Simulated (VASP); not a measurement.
# InP (F-43m) in VASP: single point with r2SCAN+rVV10

Aim: the single point of InP with r2SCAN+rVV10.

Program: VASP 6.6.1. These are calculated values, not measurements. Logs are shortened: lines on timing, memory, paths and dates and some standing lists are left out, and cuts for length are marked.

**1. The cell of the first run**

It takes space group F-43m (No. 216, cubic). The conventional cell has a = 5.886 Å, b = 5.886 Å, c = 5.886 Å, α = 90.00°, β = 90.00°, γ = 90.00°. In (site symmetry -43m) has 4 P at 2.55 Å within 3.4 Å. P (site symmetry -43m) has 4 In at 2.55 Å within 3.4 Å.

**2. Single point, r2SCAN+rVV10**

POSCAR

```
InP
1.0
    0.0000000000      2.9432096627      2.9432096627
    2.9432096627      0.0000000000      2.9432096627
    2.9432096627      2.9432096627      0.0000000000
In P
1 1
Direct
    0.0000000000      0.0000000000      0.0000000000
    0.2500000000      0.2500000000      0.2500000000
```

INCAR.step1

```
  PREC = Accurate
  ENCUT = 550
  ISMEAR = 0
  SIGMA = 0.02
  LREAL = False
  LASPH = True
  NELM = 120
  NBANDS = 16
  GGA = PE
  ALGO = Normal
  EDIFF = 1E-5
  LWAVE = True
  LCHARG = False
  GGA_COMPAT = False
```

INCAR.step2

```
  PREC = Accurate
  ENCUT = 550
  EDIFF = 1E-6
  ISMEAR = 0
  SIGMA = 0.02
  LREAL = False
  LASPH = True
  NELM = 120
  ALGO = Normal
  ISIF = 2
  LWAVE = False
  LCHARG = True
  METAGGA = R2SCAN
  LMIXTAU = True
  LUSE_VDW = True
  IVDW_NL = 2
  BPARAM = 11.95
  CPARAM = 0.0093
  LELF = True
  LVHAR = True
  NBANDS = 16
  ISTART = 1
  GGA_COMPAT = False
```

KPOINTS

```
Automatic mesh
0
Gamma
  8 8 8
```

Potentials or basis: VASP PAW PBE potentials, release 64 (In_d, P).

On the command line:

```bash
$ cat potpaw_PBE.64/In_d/POTCAR potpaw_PBE.64/P/POTCAR > POTCAR
$ cp INCAR.step1 INCAR
$ mpirun -np 1 vasp_std > vasp.out
$ cp INCAR.step2 INCAR
$ mpirun -np 1 vasp_std > vasp.out
```

OUTCAR:

```text
PREC = Accurate
   ENCUT = 550
   EDIFF = 1E-6
   ISMEAR = 0
   LREAL = False
   LASPH = True
   NELM = 120
   ISIF = 2
   METAGGA = R2SCAN
   IVDW_NL = 2
   BPARAM = 11.95
   ISTART = 1

 ion  position               nearest neighbor table
   1  0.000  0.000  0.000-   2 2.55   2 2.55   2 2.55   2 2.55
   2  0.250  0.250  0.250-   1 2.55   1 2.55   1 2.55   1 2.55

  LATTYP: Found a face centered cubic cell.
 ALAT       =     5.8864193254

  Lattice vectors:

 A1 = (   0.0000000000,   2.9432096627,   2.9432096627)
 A2 = (   2.9432096627,   0.0000000000,   2.9432096627)
 A3 = (   2.9432096627,   2.9432096627,   0.0000000000)

Analysis of symmetry for initial positions (statically):
=====================================================================
 Subroutine PRICEL returns:
 Original cell was already a primitive cell.

 Routine SETGRP: Setting up the symmetry group for a
 face centered cubic supercell.

 Subroutine GETGRP returns: Found 24 space group operations
 (whereof 24 operations were pure point group operations)
 out of a pool of 48 trial point group operations.

The static configuration has the point symmetry T_d .

Analysis of symmetry for dynamics (positions and initial velocities):
=====================================================================
 Subroutine PRICEL returns:
 Original cell was already a primitive cell.

 Routine SETGRP: Setting up the symmetry group for a
 face centered cubic supercell.

 Subroutine GETGRP returns: Found 24 space group operations
 (whereof 24 operations were pure point group operations)
 out of a pool of 48 trial point group operations.

The dynamic configuration has the point symmetry T_d .

 Subroutine INISYM returns: Found 24 space group operations
 (whereof 24 operations are pure point group operations),
 and found     1 'primitive' translations

----------------------------------------------------------------------------------------

                                     Primitive cell

  volume of cell :      50.9910

  direct lattice vectors                    reciprocal lattice vectors
     0.000000000  2.943209663  2.943209663    -0.169882563  0.169882563  0.169882563
     2.943209663  0.000000000  2.943209663     0.169882563 -0.169882563  0.169882563
     2.943209663  2.943209663  0.000000000     0.169882563  0.169882563 -0.169882563

  length of vectors
     4.162327022  4.162327022  4.162327022     0.294245230  0.294245230  0.294245230

  position of ions in fractional coordinates (direct lattice)
     0.000000000  0.000000000  0.000000000
     0.250000000  0.250000000  0.250000000

  ion indices of the primitive-cell ions
   primitive index   ion index
                 1           1
                 2           2

----------------------------------------------------------------------------------------

 KPOINTS: Automatic mesh

Automatic generation of k-mesh.
 Grid dimensions read from file:
 generate k-points for:    8    8    8

 Generating k-lattice:

  Cartesian coordinates                     Fractional coordinates (reciprocal lattice)
    -0.021235320  0.021235320  0.021235320     0.125000000  0.000000000  0.000000000
     0.021235320 -0.021235320  0.021235320     0.000000000  0.125000000  0.000000000
     0.021235320  0.021235320 -0.021235320     0.000000000  0.000000000  0.125000000

  Length of vectors
     0.036780654  0.036780654  0.036780654

  Shift w.r.t. Gamma in fractional coordinates (k-lattice)
     0.000000000  0.000000000  0.000000000

 Subroutine IBZKPT returns following result:
 ===========================================

 Found     29 irreducible k-points:

 Following reciprocal coordinates:
            Coordinates               Weight
  0.000000  0.000000  0.000000      1.000000
  0.125000  0.000000  0.000000      8.000000
  0.250000  0.000000  0.000000      8.000000
  0.375000  0.000000  0.000000      8.000000
  0.500000  0.000000  0.000000      4.000000
  0.125000  0.125000  0.000000      6.000000
[... 16 lines left out ...]
  0.500000  0.250000  0.125000     48.000000
 -0.375000  0.250000  0.125000     24.000000
 [... further k-points ...]
   k-points           NKPTS =     29   k-points in BZ     NKDIM =     29   number of bands    NBANDS=     16
   number of dos      NEDOS =    301   number of ions     NIONS =      2
   total plane-waves  NPLWV =  32768
   dimension x,y,z NGX =    32 NGY =   32 NGZ =   32
   dimension x,y,z NGXF=    64 NGYF=   64 NGZF=   64
   ions per type =               1   1
   NGX,Y,Z   is equivalent  to a cutoff of  12.78, 12.78, 12.78 a.u.
   NGXF,Y,Z  is equivalent  to a cutoff of  25.56, 25.56, 25.56 a.u.
 SYSTEM =  unknown system
   PREC   = accura    normal or accurate (medium, high low for compatibility)
   ISTART =      1    job   : 0-new  1-cont  2-samecut
   ICHARG =      0    charge: 1-file 2-atom 10-const
   ISPIN  =      1    spin polarized calculation?
   LNONCOLLINEAR =      F non collinear calculations
   LSORBIT =      F    spin-orbit coupling
   LASPH  =      T    aspherical Exc in radial PAW
   ENCUT  =  550.0 eV  40.42 Ry    6.36 a.u.   7.96  7.96  7.96*2*pi/ulx,y,z
   NELM   =    120;   NELMIN=  2; NELMDL=  0     # of ELM steps
   EDIFF  = 0.1E-05   stopping-criterion for ELM
   LREAL  =      F    real-space projection
   EDIFFG = 0.1E-04   stopping-criterion for IOM
   NSW    =      0    number of steps for IOM
   IBRION =     -1    ionic relax: 0-MD 1-quasi-New 2-CG
   NFREE  =      0    steps in history (QN), initial steepest desc. (CG)
   ISIF   =      2    stress and relaxation
   ISYM   =      2    0-nonsym 1-usesym 2-fastsym
   POTIM  = 0.5000    time-step for ionic-motion
   TEBEG  =    0.0;   TEEND  =   0.0 temperature during run
   PSTRESS=    0.0 pullay stress
   NELECT =      18.0000    total number of electrons
   NUPDOWN=      -1.0000    fix difference up-down
   EMIN   =  10.00;   EMAX   =-10.00  energy-range for DOS
   EFERMI =   0.00;   METHOD = LEGACY
   ISMEAR =     0;   SIGMA  =   0.02  broadening in eV -4-tet -1-fermi 0-gaus
   EFERMI_NEDOS =   21; number of points for ismear=-14 and -15
   IALGO  =     38    algorithm
   IMIX   =      4    mixing-type and parameters
     AMIX     =   0.40;   BMIX     =  1.00
     AMIX_MAG =   1.60;   BMIX_MAG =  1.00
  volume/ion in A,a.u.               =      25.50       172.05
  Fermi-wavevector in a.u.,A,eV,Ry     =   1.157003  2.186419 18.213518  1.338656
  Thomas-Fermi vector in A             =   2.293618
   LORBIT       =      0    0 simple, 1 ext, 2 COOP (PROOUT), +10 PAW based schemes
   METAGGA = R2SCAN    functional components
   LHFCALC =     F    Hartree Fock is set to
   AEXX    =    0.0000 exact exchange contribution
   IVDW_NL    =     2    kernel type
   BPARAM     =11.9500
   IVDW    =     0    specifies the selected vdW correction
   LEPSILON=     F    determine dielectric tensor
   LRPA    =     F    only Hartree local field effects (RPA)
 non-spin polarized calculation
 Gauss-broadening in eV      SIGMA  =   0.02
  energy-cutoff  :      550.00
  volume of cell :       50.99
 maximum number of plane-waves:      1524
   NGX = 15   NGY = 15   NGZ = 15

 number of electron      18.0000008 magnetization

 Free energy of the ion-electron system (eV)
  ---------------------------------------------------
  ext. energy  EPLUGINS =         0.00000000
  ---------------------------------------------------
  free energy    TOTEN  =       -31.81156201 eV

  energy without entropy =      -31.81156201  energy(sigma->0) =      -31.81156201

 E-fermi :   4.9692     XC(G=0):  -9.8824

 val. band max:        4.8590395921   @ k =   0.0000   0.0000   0.0000
 cond. band min:       5.9234616906   @ k =   0.0000   0.0000   0.0000
 fundamental gap:      1.0644220985
 Fermi energy:         4.9691806708

 k-point     1 :       0.0000    0.0000    0.0000
  band No.  band energies     occupation
      1      -9.7542      2.00000
      2      -9.7542      2.00000
      3      -9.7542      2.00000
      4      -9.5811      2.00000
      5      -9.5811      2.00000
      6      -7.0597      2.00000
[... 8 lines left out ...]
     15      14.7467      0.00000
     16      14.7467      0.00000

 k-point     2 :       0.1250    0.0000    0.0000
  band No.  band energies     occupation
      1      -9.7751      2.00000
      2      -9.7464      2.00000
      3      -9.7464      2.00000
      4      -9.5810      2.00000
      5      -9.5810      2.00000
      6      -6.8744      2.00000
[... 8 lines left out ...]
     15      14.0827      0.00000
     16      14.6280      0.00000

 k-point     3 :       0.2500    0.0000    0.0000
  band No.  band energies     occupation
      1      -9.8224      2.00000
      2      -9.7295      2.00000
      3      -9.7295      2.00000
      4      -9.5786      2.00000
      5      -9.5786      2.00000
      6      -6.3593      2.00000
[... 8 lines left out ...]
     15      13.8602      0.00000
     16      14.3777      0.00000

 k-point     4 :       0.3750    0.0000    0.0000
  band No.  band energies     occupation
      1      -9.8661      2.00000
      2      -9.7162      2.00000
      3      -9.7162      2.00000
      4      -9.5723      2.00000
      5      -9.5723      2.00000
      6      -5.6756      2.00000
[... 8 lines left out ...]
     15      14.8536      0.00000
     16      14.8536      0.00000

 k-point     5 :       0.5000    0.0000    0.0000
  band No.  band energies     occupation
      1      -9.8833      2.00000
      2      -9.7118      2.00000
      3      -9.7118      2.00000
      4      -9.5685      2.00000
      5      -9.5685      2.00000
      6      -5.2901      2.00000
[... 8 lines left out ...]
     15      16.0483      0.00000
     16      16.0484      0.00000

 k-point     6 :       0.1250    0.1250    0.0000
  band No.  band energies     occupation
      1      -9.7898      2.00000
      2      -9.7389      2.00000
      3      -9.7389      2.00000
      4      -9.5872      2.00000
      5      -9.5758      2.00000
      6      -6.8134      2.00000
[... 8 lines left out ...]
     15      14.8986      0.00000
     16      15.0600      0.00000
[... 267 lines left out ...]
 k-point    21 :       0.5000    0.5000    0.0000
  band No.  band energies     occupation
      1      -9.9528      2.00000
      2      -9.6454      2.00000
      3      -9.6454      2.00000
      4      -9.6326      2.00000
      5      -9.5450      2.00000
      6      -4.6260      2.00000
[... 8 lines left out ...]
     15      16.1766      0.00000
     16      17.2173      0.00000

 k-point    22 :       0.3750    0.2500    0.1250
  band No.  band energies     occupation
      1      -9.8635      2.00000
      2      -9.7092      2.00000
      3      -9.7027      2.00000
      4      -9.5965      2.00000
      5      -9.5658      2.00000
      6      -5.9333      2.00000
[... 8 lines left out ...]
     15      15.5592      0.00000
     16      17.0144      0.00000

 k-point    23 :       0.5000    0.2500    0.1250
  band No.  band energies     occupation
      1      -9.8899      2.00000
      2      -9.7023      2.00000
      3      -9.6874      2.00000
      4      -9.5929      2.00000
      5      -9.5656      2.00000
      6      -5.3099      2.00000
[... 8 lines left out ...]
     15      16.2343      0.00000
     16      16.7939      0.00000

 k-point    24 :      -0.3750    0.2500    0.1250
  band No.  band energies     occupation
      1      -9.8995      2.00000
      2      -9.7010      2.00000
      3      -9.6818      2.00000
      4      -9.5872      2.00000
      5      -9.5682      2.00000
      6      -4.9664      2.00000
[... 8 lines left out ...]
     15      16.0572      0.00000
     16      16.7593      0.00000

 [... further k-points ...]

------------------------ aborting loop because EDIFF is reached ----------------------------------------

  FORCE on cell =-STRESS in cart. coord.  units (eV):
  Direction    XX          YY          ZZ          XY          YZ          ZX
  --------------------------------------------------------------------------------------
  -------------------------------------------------------------------------------------
  Total       -0.0175608     -0.0175608     -0.0175608      0.0000000      0.0000000      0.0000000
  in kB       -0.5517725     -0.5517725     -0.5517725      0.0000000      0.0000000      0.0000000
  external PRESSURE =      -0.5517725 kB  Pullay stress =       0.0000000 kB

 VOLUME and BASIS-vectors are now :
 -----------------------------------------------------------------------------
  energy-cutoff  :      550.00
  volume of cell :       50.99
      direct lattice vectors                 reciprocal lattice vectors
     0.000000000  2.943209663  2.943209663    -0.169882563  0.169882563  0.169882563
     2.943209663  0.000000000  2.943209663     0.169882563 -0.169882563  0.169882563
     2.943209663  2.943209663  0.000000000     0.169882563  0.169882563 -0.169882563

 POSITION                                       TOTAL-FORCE (eV/Angst)
 -----------------------------------------------------------------------------------
      0.00000      0.00000      0.00000         0.000000      0.000000     -0.000000
      1.47160      1.47160      1.47160        -0.000000     -0.000000      0.000000
 -----------------------------------------------------------------------------------
    total drift:                               -0.000000     -0.000000     -0.000000

  FREE ENERGIE OF THE ION-ELECTRON SYSTEM (eV)
  ---------------------------------------------------
  free  energy   TOTEN  =       -31.8115620127 eV

  energy  without entropy=      -31.8115620127  energy(sigma->0) =      -31.81156201
```

Wall time 2.9 min (1 thread of Intel Xeon 8481C, shared host); peak memory 0.33 GiB.

Results:

- Free energy: -31.8116 eV
- Pressure: -0.1 GPa
- Band gap on the k mesh: 1.06 eV

Caveat: the PAW data sets were made with another functional, which shifts forces and pressure a little; spin-orbit coupling is left out, which moves the levels of the heavy elements.
